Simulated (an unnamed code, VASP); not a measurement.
**GaP in VASP and in the unnamed code**

```xyz
2
Lattice="-0.1005 2.7339 2.7339 2.7339 -0.1005 2.7339 2.7339 2.7339 -0.1005" Properties=species:S:1:pos:R:3 pbc="T T T"
Ga   -0.0116   -0.0116   -0.0116
P     1.3534    1.3534    1.3534
```

Change from the starting cell: epitaxial_111 strain +4.0%.

Alike in both runs: task single point; functional r2SCAN; k mesh 8 × 8 × 8; occupations fermi-dirac, width 0.02 eV; non-collinear spin, spin-orbit coupling.

|  | VASP | unnamed code |
| --- | --- | --- |
| version | VASP 6.6.1 | unnamed code |
| potentials or method | VASP PAW PBE potentials, release 64 (Ga_d, P) | plane waves, PAW |
| plane-wave cutoff (eV) | 520 | 500 |
| valence electrons in the cell | 18 | 18 |

```csv
,VASP,unnamed code,unnamed code less VASP
pressure (GPa),-4.8,-4.7,+0.07
"traceless stress, the component that is largest in VASP (GPa)",2.34,2.34,0.000
net moment per atom (μB),0.00,0.00,0.000
```

VASP's potentials were made for PBE, not for r2SCAN.

Cost of the runs:

|  | VASP | unnamed code |
| --- | --- | --- |
| wall time | not given | 14 s |
| run on | 1 core | 2 threads |
| processor | AMD EPYC 9R45 (Zen 5) | AMD EPYC 7R13 (Zen 3) |
| GPUs | none | 1 NVIDIA H100 GPU |
| launch command | `mpirun -np 1 vasp_ncl > vasp.out` | not recorded |

Each time is that of a single run on a shared host, so it is rough. A run may also have computed things that aren't shown. The unnamed code was a development build.
